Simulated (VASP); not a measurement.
# Rb3HO2 in VASP: single point with r2SCAN

Aim: the single point of Rb3HO2 with r2SCAN.

Program: VASP 6.6.1. These are calculated values, not measurements. Logs are shortened: lines on timing, memory, paths and dates and some standing lists are left out, and cuts for length are marked.

## 1. The cell of the first run

The typed cell holds 12 atoms: a = 7.600 Å, b = 6.725 Å, c = 7.445 Å, α = 63.15°, β = 120.69°, γ = 90.00°.

## 2. Single point, r2SCAN

File POSCAR:

```
Rb3HO2
1.0
    0.0000000000      0.0000000000      7.5999894361
    6.7248416027      0.0000000000      0.0000000000
    3.3624208014      5.4487618458     -3.7999947181
O Rb H
4 6 2
Direct
    0.0000162526      0.1847184665      0.0000325052
    0.9999837474      0.8152815335      0.9999674948
    0.4999837474      0.1847509717      0.9999674948
    0.5000162526      0.8152490283      0.0000325052
    0.2500000000      0.5000000000      0.0000000000
    0.7500000000      0.5000000000      0.0000000000
    0.4021734490      0.8478265510      0.3043468979
    0.0978265510      0.1521734490      0.6956531021
    0.5978265510      0.1521734490      0.6956531021
    0.9021734490      0.8478265510      0.3043468979
    0.0000000000      0.0000000000      0.0000000000
    0.5000000000      0.0000000000      0.0000000000
```

File INCAR.step1:

```
  PREC = Accurate
  ENCUT = 520
  ISMEAR = -1
  SIGMA = 0.0243
  LREAL = False
  LASPH = True
  NELM = 60
  NBANDS = 52
  GGA = PE
  ALGO = Normal
  EDIFF = 1E-4
  LWAVE = True
  LCHARG = False
```

File INCAR.step2:

```
  PREC = Accurate
  ENCUT = 520
  EDIFF = 1E-7
  ISMEAR = -1
  SIGMA = 0.0243
  LREAL = False
  LASPH = True
  NELM = 60
  ALGO = Normal
  ISIF = 2
  LWAVE = False
  LCHARG = False
  METAGGA = R2SCAN
  LMIXTAU = True
  NBANDS = 52
  ISTART = 1
```

File KPOINTS:

```
Automatic mesh
0
Gamma
  4 4 4
```

Potentials or basis: VASP PAW PBE potentials, release 64 (O, Rb_sv, H).

Launch:

```bash
$ cat potpaw_PBE.64/O/POTCAR potpaw_PBE.64/Rb_sv/POTCAR potpaw_PBE.64/H/POTCAR > POTCAR
$ cp INCAR.step1 INCAR
$ mpirun -np 1 vasp_std > vasp.out
$ cp INCAR.step2 INCAR
$ mpirun -np 1 vasp_std > vasp.out
```

OUTCAR:

```text
PREC = Accurate
   ENCUT = 520
   EDIFF = 1E-7
   ISMEAR = -1
   LREAL = False
   LASPH = True
   NELM = 60
   ISIF = 2
   METAGGA = R2SCAN
   ISTART = 1

 ion  position               nearest neighbor table
   1  0.000  0.185  0.000-  11 1.24  10 2.81   7 2.81   8 2.81   9 2.81   6 2.85   5 2.85
   2  1.000  0.815  1.000-  11 1.24   8 2.81   9 2.81  10 2.81   7 2.81   5 2.85   6 2.85
   3  0.500  0.185  1.000-  12 1.24   9 2.81   8 2.81   7 2.81  10 2.81   6 2.85   5 2.85
   4  0.500  0.815  0.000-  12 1.24   7 2.81  10 2.81   9 2.81   8 2.81   5 2.85   6 2.85
   5  0.250  0.500  0.000-   2 2.85   1 2.85   4 2.85   3 2.85   7 3.75   8 3.75   8 3.75   7 3.75
                            10 3.79   9 3.79   6 3.80   6 3.80  10 5.34   9 5.34  10 5.34   9 5.34
   6  0.750  0.500  0.000-   1 2.85   2 2.85   3 2.85   4 2.85   9 3.75  10 3.75   9 3.75  10 3.75
                             7 3.79   8 3.79   5 3.80   5 3.80   8 5.34   7 5.34   8 5.34   7 5.34
   7  0.402  0.848  0.304-  12 2.52  11 2.52   4 2.81   1 2.81   3 2.81   2 2.81   8 3.32   5 3.75
                             5 3.75   6 3.79  10 3.80  10 3.80   9 3.98   9 3.98   9 5.04   9 5.04
   8  0.098  0.152  0.696-  11 2.52  12 2.52   2 2.81   3 2.81   1 2.81   4 2.81   7 3.32   5 3.75
                             5 3.75   6 3.79   9 3.80   9 3.80  10 3.98  10 3.98  10 5.04  10 5.04
   9  0.598  0.152  0.696-  12 2.52  11 2.52   3 2.81   2 2.81   4 2.81   1 2.81  10 3.32   6 3.75
                             6 3.75   5 3.79   8 3.80   8 3.80   7 3.98   7 3.98   7 5.04   7 5.04
  10  0.902  0.848  0.304-  11 2.52  12 2.52   1 2.81   4 2.81   2 2.81   3 2.81   9 3.32   6 3.75
                             6 3.75   5 3.79   7 3.80   7 3.80   8 3.98   8 3.98   8 5.04   8 5.04
  11  0.000  0.000  0.000-   1 1.24   2 1.24   8 2.52  10 2.52   9 2.52   7 2.52
  12  0.500  0.000  0.000-   3 1.24   4 1.24   7 2.52   9 2.52   8 2.52  10 2.52

  LATTYP: Found a body centered orthorhombic cell.
 ALAT       =     6.7248416027
 B/A-ratio  =     1.1301365720
 C/A-ratio  =     1.6204877877

  Lattice vectors:

 A1 = (   3.3624208013,  -5.4487618458,  -3.7999947180)
 A2 = (  -3.3624208014,  -5.4487618458,   3.7999947181)
 A3 = (  -3.3624208013,   5.4487618458,  -3.7999947181)

Analysis of symmetry for initial positions (statically):
=====================================================================
 Subroutine PRICEL returns:
 Original cell was already a primitive cell.

 Routine SETGRP: Setting up the symmetry group for a
 body centered orthorhombic supercell.

 Subroutine GETGRP returns: Found  8 space group operations
 (whereof  4 operations were pure point group operations)
 out of a pool of  8 trial point group operations.

The static configuration has the point symmetry C_2h.
 The point group associated with its full space group is D_2h.

Analysis of symmetry for dynamics (positions and initial velocities):
=====================================================================
 Subroutine PRICEL returns:
 Original cell was already a primitive cell.

 Routine SETGRP: Setting up the symmetry group for a
 body centered orthorhombic supercell.

 Subroutine GETGRP returns: Found  8 space group operations
 (whereof  4 operations were pure point group operations)
 out of a pool of  8 trial point group operations.

The dynamic configuration has the point symmetry C_2h.
 The point group associated with its full space group is D_2h.

 Subroutine INISYM returns: Found  8 space group operations
 (whereof  4 operations are pure point group operations),
 and found     1 'primitive' translations

----------------------------------------------------------------------------------------

                                     Primitive cell

  volume of cell :     278.4793

  direct lattice vectors                    reciprocal lattice vectors
     0.000000000  0.000000000  7.599989436     0.000000000  0.091763967  0.131579130
     6.724841603  0.000000000  0.000000000     0.148702387 -0.091763967  0.000000000
     3.362420801  5.448761846 -3.799994718     0.000000000  0.183527933  0.000000000

  length of vectors
     7.599989436  6.724841603  7.445457619     0.160417247  0.174737018  0.183527933

  position of ions in fractional coordinates (direct lattice)
     0.000016253  0.184718467  0.000032505
     0.999983747  0.815281533  0.999967495
     0.499983747  0.184750972  0.999967495
     0.500016253  0.815249028  0.000032505
     0.250000000  0.500000000  0.000000000
     0.750000000  0.500000000  0.000000000
     0.402173449  0.847826551  0.304346898
     0.097826551  0.152173449  0.695653102
     0.597826551  0.152173449  0.695653102
     0.902173449  0.847826551  0.304346898
     0.000000000  0.000000000  0.000000000
     0.500000000  0.000000000  0.000000000

  ion indices of the primitive-cell ions
   primitive index   ion index
                 1           1
                 2           2
                 3           3
                 4           4
                 5           5
                 6           6
                 7           7
                 8           8
                 9           9
                10          10
                11          11
                12          12

----------------------------------------------------------------------------------------

 KPOINTS: Automatic mesh

Automatic generation of k-mesh.
 Grid dimensions read from file:
 generate k-points for:    4    4    4

 Generating k-lattice:

  Cartesian coordinates                     Fractional coordinates (reciprocal lattice)
     0.000000000  0.022940992  0.032894783     0.250000000  0.000000000  0.000000000
     0.037175597 -0.022940992  0.000000000     0.000000000  0.250000000  0.000000000
     0.000000000  0.045881983  0.000000000     0.000000000  0.000000000  0.250000000

  Length of vectors
     0.040104312  0.043684255  0.045881983

  Shift w.r.t. Gamma in fractional coordinates (k-lattice)
     0.000000000  0.000000000  0.000000000

 Subroutine IBZKPT returns following result:
 ===========================================

 Found     18 irreducible k-points:

 Following reciprocal coordinates:
            Coordinates               Weight
  0.000000  0.000000  0.000000      1.000000
  0.250000  0.000000  0.000000      4.000000
  0.500000  0.000000  0.000000      2.000000
  0.000000  0.250000 -0.000000      4.000000
  0.250000  0.250000 -0.000000      4.000000
  0.500000  0.250000 -0.000000      8.000000
[... 10 lines left out ...]
  0.250000 -0.250000  0.250000      4.000000
  0.000000  0.000000  0.500000      1.000000
   k-points           NKPTS =     18   k-points in BZ     NKDIM =     18   number of bands    NBANDS=     52
   number of dos      NEDOS =    301   number of ions     NIONS =     12
   total plane-waves  NPLWV = 168000
   dimension x,y,z NGX =    60 NGY =   50 NGZ =   56
   dimension x,y,z NGXF=   120 NGYF=  100 NGZF=  112
   ions per type =               4   6   2
   NGX,Y,Z   is equivalent  to a cutoff of  13.12, 12.36, 12.50 a.u.
   NGXF,Y,Z  is equivalent  to a cutoff of  26.25, 24.72, 25.01 a.u.
 SYSTEM =  unknown system
   PREC   = accura    normal or accurate (medium, high low for compatibility)
   ISTART =      1    job   : 0-new  1-cont  2-samecut
   ICHARG =      0    charge: 1-file 2-atom 10-const
   ISPIN  =      1    spin polarized calculation?
   LNONCOLLINEAR =      F non collinear calculations
   LSORBIT =      F    spin-orbit coupling
   LASPH  =      T    aspherical Exc in radial PAW
   ENCUT  =  520.0 eV  38.22 Ry    6.18 a.u.  14.13 12.50 13.84*2*pi/ulx,y,z
   NELM   =     60;   NELMIN=  2; NELMDL=  0     # of ELM steps
   EDIFF  = 0.1E-06   stopping-criterion for ELM
   LREAL  =      F    real-space projection
   EDIFFG = 0.1E-05   stopping-criterion for IOM
   NSW    =      0    number of steps for IOM
   IBRION =     -1    ionic relax: 0-MD 1-quasi-New 2-CG
   NFREE  =      0    steps in history (QN), initial steepest desc. (CG)
   ISIF   =      2    stress and relaxation
   ISYM   =      2    0-nonsym 1-usesym 2-fastsym
   POTIM  = 0.5000    time-step for ionic-motion
   TEBEG  =    0.0;   TEEND  =   0.0 temperature during run
   PSTRESS=    0.0 pullay stress
   NELECT =      80.0000    total number of electrons
   NUPDOWN=      -1.0000    fix difference up-down
   EMIN   =  10.00;   EMAX   =-10.00  energy-range for DOS
   EFERMI =   0.00;   METHOD = LEGACY
   ISMEAR =    -1;   SIGMA  =   0.02  broadening in eV -4-tet -1-fermi 0-gaus
   EFERMI_NEDOS =   21; number of points for ismear=-14 and -15
   IALGO  =     38    algorithm
   IMIX   =      4    mixing-type and parameters
     AMIX     =   0.40;   BMIX     =  1.00
     AMIX_MAG =   1.60;   BMIX_MAG =  1.00
  volume/ion in A,a.u.               =      23.21       156.61
  Fermi-wavevector in a.u.,A,eV,Ry     =   1.080208  2.041296 15.875935  1.166848
  Thomas-Fermi vector in A             =   2.216193
   LORBIT       =      0    0 simple, 1 ext, 2 COOP (PROOUT), +10 PAW based schemes
   METAGGA = R2SCAN    functional components
   LHFCALC =     F    Hartree Fock is set to
   AEXX    =    0.0000 exact exchange contribution
   IVDW    =     0    specifies the selected vdW correction
   LEPSILON=     F    determine dielectric tensor
   LRPA    =     F    only Hartree local field effects (RPA)
 non-spin polarized calculation
  energy-cutoff  :      520.00
  volume of cell :      278.48
 maximum number of plane-waves:      7522
 NGX is ok and might be reduce to    60

 number of electron      80.0000007 magnetization

 Free energy of the ion-electron system (eV)
  ---------------------------------------------------
  ext. energy  EPLUGINS =         0.00000000
  ---------------------------------------------------
  free energy    TOTEN  =      -127.78612251 eV

  energy without entropy =     -127.78612251  energy(sigma->0) =     -127.78612251

 E-fermi :   1.2201     XC(G=0):  -8.2509

 val. band max:        0.6657647262   @ k =   0.0000   0.0000   0.0000
 cond. band min:       1.7502967575   @ k =   0.0000   0.0000   0.0000
 fundamental gap:      1.0845320313
 Fermi energy:         1.2200892629

 k-point     1 :       0.0000    0.0000    0.0000
  band No.  band energies     occupation
      1     -27.3081      2.00000
      2     -27.2052      2.00000
      3     -27.1644      2.00000
      4     -27.1486      2.00000
      5     -26.6591      2.00000
      6     -26.6146      2.00000
[... 44 lines left out ...]
     51       6.6368      0.00000
     52       7.1517      0.00000

 k-point     2 :       0.2500    0.0000    0.0000
  band No.  band energies     occupation
      1     -27.2939      2.00000
      2     -27.2220      2.00000
      3     -27.1613      2.00000
      4     -27.1494      2.00000
      5     -26.6527      2.00000
      6     -26.6212      2.00000
[... 44 lines left out ...]
     51       6.9496      0.00000
     52       7.3733      0.00000
[... 823 lines left out ...]
     51       7.0560      0.00000
     52       7.2045      0.00000

 k-point    18 :       0.0000    0.0000    0.5000
  band No.  band energies     occupation
      1     -27.2695      2.00000
      2     -27.2418      2.00000
      3     -27.1986      2.00000
      4     -27.1158      2.00000
      5     -26.6655      2.00000
      6     -26.6092      2.00000
[... 44 lines left out ...]
     51       6.6073      0.00000
     52       7.1845      0.00000

------------------------ aborting loop because EDIFF is reached ----------------------------------------

  FORCE on cell =-STRESS in cart. coord.  units (eV):
  Direction    XX          YY          ZZ          XY          YZ          ZX
  --------------------------------------------------------------------------------------
  -------------------------------------------------------------------------------------
  Total        0.2202191      0.1469056      0.2439780      0.0000000     -0.0000000      0.0000000
  in kB        1.2669884      0.8451932      1.4036809      0.0000000     -0.0000000      0.0000000
  external PRESSURE =       1.1719542 kB  Pullay stress =       0.0000000 kB

 VOLUME and BASIS-vectors are now :
 -----------------------------------------------------------------------------
  energy-cutoff  :      520.00
  volume of cell :      278.48
      direct lattice vectors                 reciprocal lattice vectors
     0.000000000  0.000000000  7.599989436     0.000000000  0.091763967  0.131579130
     6.724841603  0.000000000  0.000000000     0.148702387 -0.091763967  0.000000000
     3.362420801  5.448761846 -3.799994718     0.000000000  0.183527933  0.000000000

 POSITION                                       TOTAL-FORCE (eV/Angst)
 -----------------------------------------------------------------------------------
      1.24231      0.00018     -0.00000         0.044939     -0.000168      0.000000
      8.84495      5.44858      3.79999        -0.044939      0.000168     -0.000000
      4.60473      5.44858     -0.00000         0.044939      0.000168     -0.000000
      5.48253      0.00018      3.79999        -0.044939     -0.000168      0.000000
      3.36242      0.00000      1.90000        -0.000000     -0.000000      0.000000
      3.36242      0.00000      5.69999        -0.000000      0.000000     -0.000000
      6.72484      1.65831      1.90000         0.000000      0.032869     -0.000000
      3.36242      3.79045     -1.90000        -0.000000     -0.032869      0.000000
      3.36242      3.79045      1.90000        -0.000000     -0.032869      0.000000
      6.72484      1.65831      5.69999         0.000000      0.032869     -0.000000
      0.00000      0.00000      0.00000         0.000000      0.000000      0.000000
      0.00000      0.00000      3.79999         0.000000      0.000000      0.000000
 -----------------------------------------------------------------------------------
    total drift:                               -0.000000     -0.000000      0.000000

  FREE ENERGIE OF THE ION-ELECTRON SYSTEM (eV)
  ---------------------------------------------------
  free  energy   TOTEN  =      -127.7861225146 eV

  energy  without entropy=     -127.7861225146  energy(sigma->0) =     -127.78612251
```

Run time: 11 min. Hardware: 1 thread of Intel Xeon 6975P-C (Granite Rapids), shared host; peak memory 0.55 GiB.

What came out:

```
Free energy            : -127.7861 eV
Pressure               : 0.1 GPa
Largest force          : 0.045 eV/Å
Band gap on the k mesh : 1.08 eV
```

Forces on the atoms (eV/Å):
```
O    0.045  0.000  0.000
O   -0.045  0.000  0.000
O    0.045  0.000  0.000
O   -0.045  0.000  0.000
Rb   0.000  0.000  0.000
Rb   0.000  0.000  0.000
Rb   0.000  0.033  0.000
Rb   0.000 -0.033  0.000
Rb   0.000 -0.033  0.000
Rb   0.000  0.033  0.000
H    0.000  0.000  0.000
H    0.000  0.000  0.000
```

Levels at points of the mesh, in eV from the valence-band top:
```csv
k point,band 36,band 37,band 38,band 39,band 40,band 41,band 42,band 43,band 44,band 45
"(0.00, 0.00, 0.00)",-0.59,-0.55,-0.54,-0.38,0.00,1.08,3.00,4.09,4.12,4.22
"(0.50, 0.00, 0.00)",-0.71,-0.62,-0.62,-0.13,-0.13,2.35,2.35,3.96,3.96,4.42
"(0.00, 0.50, 0.00)",-0.93,-0.60,-0.51,-0.34,-0.02,2.61,2.71,3.64,3.69,4.13
"(0.50, 0.50, 0.00)",-0.75,-0.74,-0.74,-0.24,-0.24,2.76,2.76,3.28,3.28,4.85
"(0.00, 0.00, 0.50)",-0.57,-0.56,-0.55,-0.38,-0.03,2.84,2.91,3.53,3.61,4.14
```

Caveat: the PAW data sets were made with another functional, which shifts forces and pressure a little. A k mesh can miss the band edges.
